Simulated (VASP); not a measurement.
# In4PtSe (P6/mmm) in VASP: single point with PBE

Aim: the single point of In4PtSe with PBE.

Program: VASP 6.6.1. These are calculated values, not measurements. Logs are shortened: lines on timing, memory, paths and dates and some standing lists are left out, and cuts for length are marked.

**1. The cell of the first run**

Symmetry: P6/mmm, No. 191, hexagonal system. Conventional cell: a = 5.258 Å, b = 5.258 Å, c = 5.931 Å, α = 90.00°, β = 90.00°, γ = 120.00°. In (site symmetry 3m) has 5 In at 2.92 to 3.04 Å and 3 Pt at 3.37 Å and 3 Se at 3.39 Å within 3.8 Å. Pt (site symmetry 6/mmm) has 2 Se at 2.97 Å and 12 In at 3.37 Å within 3.9 Å. Within 3.9 Å of Se (site symmetry 6/mmm) lie 2 Pt at 2.97 Å and 12 In at 3.39 Å.

The cell was generated, and may not be a known phase.

**2. Single point, PBE**

Contents of INCAR:

```
  ALGO = Normal
  EDIFF = 1E-6
  ENCUT = 500
  GGA = PE
  GGA_COMPAT = F
  ISIF = 2
  ISMEAR = 0
  LASPH = T
  LCHARG = F
  LREAL = F
  LWAVE = F
  NBANDS = 43
  NELM = 120
  PREC = Accurate
  SIGMA = 0.2
```

Contents of KPOINTS:

```
k-points
0
Gamma
  4 4 2
```

Contents of POSCAR:

```
In4PtSe
1.0
    5.2578750676      0.0000000000      0.0000000000
   -2.6289375338      4.5534533784      0.0000000000
    0.0000000000      0.0000000000      5.9305071618
In Pt Se
4 1 1
Direct
    0.3333333333      0.6666666667      0.7538639022
    0.6666666667      0.3333333333      0.7538639022
    0.6666666667      0.3333333333      0.2461360978
    0.3333333333      0.6666666667      0.2461360978
    0.0000000000      0.0000000000      0.0000000000
    0.0000000000      0.0000000000      0.5000000000
```

Potentials or basis: VASP PAW PBE potentials, release 64 (In_d, Pt, Se).

Launch:

```console
$ cat potpaw_PBE.64/In_d/POTCAR potpaw_PBE.64/Pt/POTCAR potpaw_PBE.64/Se/POTCAR > POTCAR
$ mpirun -np 1 vasp_std > vasp.out
```

OUTCAR:

```text
EDIFF = 1E-6
   ENCUT = 500
   GGA = PE
   ISIF = 2
   ISMEAR = 0
   LASPH = T
   LREAL = F
   NELM = 120
   PREC = Accurate

 ion  position               nearest neighbor table
   1  0.333  0.667  0.754-   4 2.92   4 3.01   2 3.04   2 3.04   2 3.04   5 3.37   5 3.37   5 3.37
                             6 3.39   6 3.39   6 3.39
   2  0.667  0.333  0.754-   3 2.92   3 3.01   1 3.04   1 3.04   1 3.04   5 3.37   5 3.37   5 3.37
                             6 3.39   6 3.39   6 3.39
   3  0.667  0.333  0.246-   2 2.92   2 3.01   4 3.04   4 3.04   4 3.04   5 3.37   5 3.37   5 3.37
                             6 3.39   6 3.39   6 3.39
   4  0.333  0.667  0.246-   1 2.92   1 3.01   3 3.04   3 3.04   3 3.04   5 3.37   5 3.37   5 3.37
                             6 3.39   6 3.39   6 3.39
   5  0.000  0.000  0.000-   6 2.97   6 2.97   3 3.37   4 3.37   1 3.37   2 3.37   1 3.37   4 3.37
                             2 3.37   3 3.37   2 3.37   3 3.37   1 3.37   4 3.37
   6  0.000  0.000  0.500-   5 2.97   5 2.97   3 3.39   4 3.39   1 3.39   2 3.39   1 3.39   4 3.39
                             2 3.39   3 3.39   2 3.39   3 3.39   1 3.39   4 3.39

  LATTYP: Found a hexagonal cell.
 ALAT       =     5.2578750676
 C/A-ratio  =     1.1279285045

  Lattice vectors:

 A1 = (   5.2578750676,   0.0000000000,   0.0000000000)
 A2 = (  -2.6289375338,   4.5534533784,   0.0000000000)
 A3 = (   0.0000000000,   0.0000000000,   5.9305071618)

Analysis of symmetry for initial positions (statically):
=====================================================================
 Subroutine PRICEL returns:
 Original cell was already a primitive cell.

 Routine SETGRP: Setting up the symmetry group for a
 hexagonal supercell.

 Subroutine GETGRP returns: Found 24 space group operations
 (whereof 24 operations were pure point group operations)
 out of a pool of 24 trial point group operations.

The static configuration has the point symmetry D_6h.

Analysis of symmetry for dynamics (positions and initial velocities):
=====================================================================
 Subroutine PRICEL returns:
 Original cell was already a primitive cell.

 Routine SETGRP: Setting up the symmetry group for a
 hexagonal supercell.

 Subroutine GETGRP returns: Found 24 space group operations
 (whereof 24 operations were pure point group operations)
 out of a pool of 24 trial point group operations.

The dynamic configuration has the point symmetry D_6h.

 Subroutine INISYM returns: Found 24 space group operations
 (whereof 24 operations are pure point group operations),
 and found     1 'primitive' translations

----------------------------------------------------------------------------------------

                                     Primitive cell

  volume of cell :     141.9852

  direct lattice vectors                    reciprocal lattice vectors
     5.257875068  0.000000000  0.000000000     0.190190902  0.109806768  0.000000000
    -2.628937534  4.553453378  0.000000000     0.000000000  0.219613537  0.000000000
     0.000000000  0.000000000  5.930507162     0.000000000  0.000000000  0.168619643

  length of vectors
     5.257875068  5.257875068  5.930507162     0.219613537  0.219613537  0.168619643

  position of ions in fractional coordinates (direct lattice)
     0.333333333  0.666666667  0.753863902
     0.666666667  0.333333333  0.753863902
     0.666666667  0.333333333  0.246136098
     0.333333333  0.666666667  0.246136098
     0.000000000  0.000000000  0.000000000
     0.000000000  0.000000000  0.500000000

  ion indices of the primitive-cell ions
   primitive index   ion index
                 1           1
                 2           2
                 3           3
                 4           4
                 5           5
                 6           6

----------------------------------------------------------------------------------------

 KPOINTS: k-points

Automatic generation of k-mesh.
 Grid dimensions read from file:
 generate k-points for:    4    4    2

 Generating k-lattice:

  Cartesian coordinates                     Fractional coordinates (reciprocal lattice)
     0.047547725  0.027451692  0.000000000     0.250000000  0.000000000  0.000000000
     0.000000000  0.054903384  0.000000000     0.000000000  0.250000000  0.000000000
     0.000000000  0.000000000  0.084309821     0.000000000  0.000000000  0.500000000

  Length of vectors
     0.054903384  0.054903384  0.084309821

  Shift w.r.t. Gamma in fractional coordinates (k-lattice)
     0.000000000  0.000000000  0.000000000

 Subroutine IBZKPT returns following result:
 ===========================================

 Found      8 irreducible k-points:

 Following reciprocal coordinates:
            Coordinates               Weight
  0.000000  0.000000  0.000000      1.000000
  0.250000  0.000000  0.000000      6.000000
  0.500000  0.000000  0.000000      3.000000
  0.250000  0.250000  0.000000      6.000000
  0.000000  0.000000  0.500000      1.000000
  0.250000  0.000000  0.500000      6.000000
  0.500000  0.000000  0.500000      3.000000
  0.250000  0.250000  0.500000      6.000000
   k-points           NKPTS =      8   k-points in BZ     NKDIM =      8   number of bands    NBANDS=     43
   number of dos      NEDOS =    301   number of ions     NIONS =      6
   total plane-waves  NPLWV =  76800
   dimension x,y,z NGX =    40 NGY =   40 NGZ =   48
   dimension x,y,z NGXF=    80 NGYF=   80 NGZF=   96
   ions per type =               4   1   1
   NGX,Y,Z   is equivalent  to a cutoff of  12.65, 12.65, 13.46 a.u.
   NGXF,Y,Z  is equivalent  to a cutoff of  25.29, 25.29, 26.91 a.u.
 SYSTEM =  unknown system
   PREC   = accura    normal or accurate (medium, high low for compatibility)
   ISTART =      0    job   : 0-new  1-cont  2-samecut
   ICHARG =      2    charge: 1-file 2-atom 10-const
   ISPIN  =      1    spin polarized calculation?
   LNONCOLLINEAR =      F non collinear calculations
   LSORBIT =      F    spin-orbit coupling
   LASPH  =      T    aspherical Exc in radial PAW
   ENCUT  =  500.0 eV  36.75 Ry    6.06 a.u.   9.59  9.59 10.81*2*pi/ulx,y,z
   NELM   =    120;   NELMIN=  2; NELMDL= -5     # of ELM steps
   EDIFF  = 0.1E-05   stopping-criterion for ELM
   LREAL  =      F    real-space projection
   EDIFFG = 0.1E-04   stopping-criterion for IOM
   NSW    =      0    number of steps for IOM
   IBRION =     -1    ionic relax: 0-MD 1-quasi-New 2-CG
   NFREE  =      0    steps in history (QN), initial steepest desc. (CG)
   ISIF   =      2    stress and relaxation
   ISYM   =      2    0-nonsym 1-usesym 2-fastsym
   POTIM  = 0.5000    time-step for ionic-motion
   TEBEG  =    0.0;   TEEND  =   0.0 temperature during run
   PSTRESS=    0.0 pullay stress
   NELECT =      68.0000    total number of electrons
   NUPDOWN=      -1.0000    fix difference up-down
   EMIN   =  10.00;   EMAX   =-10.00  energy-range for DOS
   EFERMI =   0.00;   METHOD = LEGACY
   ISMEAR =     0;   SIGMA  =   0.20  broadening in eV -4-tet -1-fermi 0-gaus
   EFERMI_NEDOS =   21; number of points for ismear=-14 and -15
   IALGO  =     38    algorithm
   IMIX   =      4    mixing-type and parameters
     AMIX     =   0.40;   BMIX     =  1.00
     AMIX_MAG =   1.60;   BMIX_MAG =  1.00
  volume/ion in A,a.u.               =      23.66       159.69
  Fermi-wavevector in a.u.,A,eV,Ry     =   1.280846  2.420447 22.321251  1.640566
  Thomas-Fermi vector in A             =   2.413250
   LORBIT       =      0    0 simple, 1 ext, 2 COOP (PROOUT), +10 PAW based schemes
   GGA     = PE    functional components
   LHFCALC =     F    Hartree Fock is set to
   AEXX    =    0.0000 exact exchange contribution
   IVDW    =     0    specifies the selected vdW correction
   LEPSILON=     F    determine dielectric tensor
   LRPA    =     F    only Hartree local field effects (RPA)
 non-spin polarized calculation
 Gauss-broadening in eV      SIGMA  =   0.20
  energy-cutoff  :      500.00
  volume of cell :      141.99
 maximum number of plane-waves:      3645
 NGX is ok and might be reduce to    40

 number of electron      67.9999998 magnetization

 Free energy of the ion-electron system (eV)
  ---------------------------------------------------
  ext. energy  EPLUGINS =         0.00000000
  ---------------------------------------------------
  free energy    TOTEN  =       -19.29476670 eV

  energy without entropy =      -19.21690811  energy(sigma->0) =      -19.25583740

 E-fermi :   6.9894     XC(G=0): -10.5947

 val. band max:        6.9492062015   @ k =   0.5000   0.0000   0.5000
 cond. band min:       7.0922684054   @ k =   0.2500   0.0000   0.0000
 fundamental gap:      0.1430622039
 Fermi energy:         6.9894405963

 k-point     1 :       0.0000    0.0000    0.0000
  band No.  band energies     occupation
      1      -7.8157      2.00000
      2      -7.6108      2.00000
      3      -7.5321      2.00000
      4      -7.5321      2.00000
      5      -7.4120      2.00000
      6      -7.4120      2.00000
[... 35 lines left out ...]
     42      10.1215      0.00000
     43      12.8007      0.00000

 k-point     2 :       0.2500    0.0000    0.0000
  band No.  band energies     occupation
      1      -7.7948      2.00000
      2      -7.6557      2.00000
      3      -7.5450      2.00000
      4      -7.5221      2.00000
      5      -7.4879      2.00000
      6      -7.4505      2.00000
[... 35 lines left out ...]
     42      12.6084      0.00000
     43      13.8448      0.00000

 k-point     3 :       0.5000    0.0000    0.0000
  band No.  band energies     occupation
      1      -7.7586      2.00000
      2      -7.7167      2.00000
      3      -7.5569      2.00000
      4      -7.5340      2.00000
      5      -7.5337      2.00000
      6      -7.4805      2.00000
[... 35 lines left out ...]
     42      12.5889      0.00000
     43      12.6675      0.00000

 k-point     4 :       0.2500    0.2500    0.0000
  band No.  band energies     occupation
      1      -7.7619      2.00000
      2      -7.7041      2.00000
      3      -7.6204      2.00000
      4      -7.5704      2.00000
      5      -7.5226      2.00000
      6      -7.4742      2.00000
[... 35 lines left out ...]
     42      13.4972      0.00000
     43      13.9096      0.00000

 k-point     5 :       0.0000    0.0000    0.5000
  band No.  band energies     occupation
      1      -7.5227      2.00000
      2      -7.4508      2.00000
      3      -7.4100      2.00000
      4      -7.4100      2.00000
      5      -7.3953      2.00000
      6      -7.3953      2.00000
[... 35 lines left out ...]
     42      12.2547      0.00000
     43      14.7163      0.00000

 k-point     6 :       0.2500    0.0000    0.5000
  band No.  band energies     occupation
      1      -7.5194      2.00000
      2      -7.4780      2.00000
      3      -7.4681      2.00000
      4      -7.4622      2.00000
      5      -7.4601      2.00000
      6      -7.4237      2.00000
[... 35 lines left out ...]
     42      12.5292      0.00000
     43      12.8705      0.00000

 k-point     7 :       0.5000    0.0000    0.5000
  band No.  band energies     occupation
      1      -7.5393      2.00000
      2      -7.5378      2.00000
      3      -7.5114      2.00000
      4      -7.5063      2.00000
      5      -7.4775      2.00000
      6      -7.4115      2.00000
[... 35 lines left out ...]
     42      12.8048      0.00000
     43      13.2063      0.00000

 k-point     8 :       0.2500    0.2500    0.5000
  band No.  band energies     occupation
      1      -7.5743      2.00000
      2      -7.5618      2.00000
      3      -7.4842      2.00000
      4      -7.4804      2.00000
      5      -7.4499      2.00000
      6      -7.4260      2.00000
[... 35 lines left out ...]
     42      12.4478      0.00000
     43      13.2377      0.00000

------------------------ aborting loop because EDIFF is reached ----------------------------------------

  FORCE on cell =-STRESS in cart. coord.  units (eV):
  Direction    XX          YY          ZZ          XY          YZ          ZX
  --------------------------------------------------------------------------------------
  -------------------------------------------------------------------------------------
  Total        0.3354722      0.3354722     -0.2569656     -0.0000000     -0.0000000     -0.0000000
  in kB        3.7855072      3.7855072     -2.8996304     -0.0000000     -0.0000000     -0.0000000
  external PRESSURE =       1.5571280 kB  Pullay stress =       0.0000000 kB

 VOLUME and BASIS-vectors are now :
 -----------------------------------------------------------------------------
  energy-cutoff  :      500.00
  volume of cell :      141.99
      direct lattice vectors                 reciprocal lattice vectors
     5.257875068  0.000000000  0.000000000     0.190190902  0.109806768  0.000000000
    -2.628937534  4.553453378  0.000000000     0.000000000  0.219613537  0.000000000
     0.000000000  0.000000000  5.930507162     0.000000000  0.000000000  0.168619643

 POSITION                                       TOTAL-FORCE (eV/Angst)
 -----------------------------------------------------------------------------------
     -0.00000      3.03564      4.47080        -0.000000      0.000000      0.022088
      2.62894      1.51782      4.47080         0.000000      0.000000      0.022088
      2.62894      1.51782      1.45971         0.000000     -0.000000     -0.022088
     -0.00000      3.03564      1.45971        -0.000000      0.000000     -0.022088
      0.00000      0.00000      0.00000        -0.000000      0.000000      0.000000
      0.00000      0.00000      2.96525        -0.000000      0.000000      0.000000
 -----------------------------------------------------------------------------------
    total drift:                                0.000000     -0.000000     -0.000000

  FREE ENERGIE OF THE ION-ELECTRON SYSTEM (eV)
  ---------------------------------------------------
  free  energy   TOTEN  =       -19.2947666967 eV

  energy  without entropy=      -19.2169081111  energy(sigma->0) =      -19.25583740
```

Wall time 43 s (1 thread of Intel Xeon (Emerald Rapids), shared host); peak memory 0.28 GiB.

What came out:

```yaml
Free_energy: -19.2948 eV
Pressure: 0.2 GPa
Largest_force: 0.022 eV/Å
Band_gap_on_the_k_mesh: zero (bands 34 and 35 overlap by 1.22 eV)
```

Forces in eV/Å, atoms in the order of the input:
```
In   0.000  0.000  0.022
In   0.000  0.000  0.022
In   0.000  0.000 -0.022
In   0.000  0.000 -0.022
Pt   0.000  0.000  0.000
Se   0.000  0.000  0.000
```

Caveat: the k points lie up to 0.53 Å⁻¹ apart, too coarse for converged energies and pressures of a metal; spin-orbit coupling is left out, which moves the levels of the heavy elements.

The gap in the log of VASP goes by the Fermi energy; the results here count the filled bands.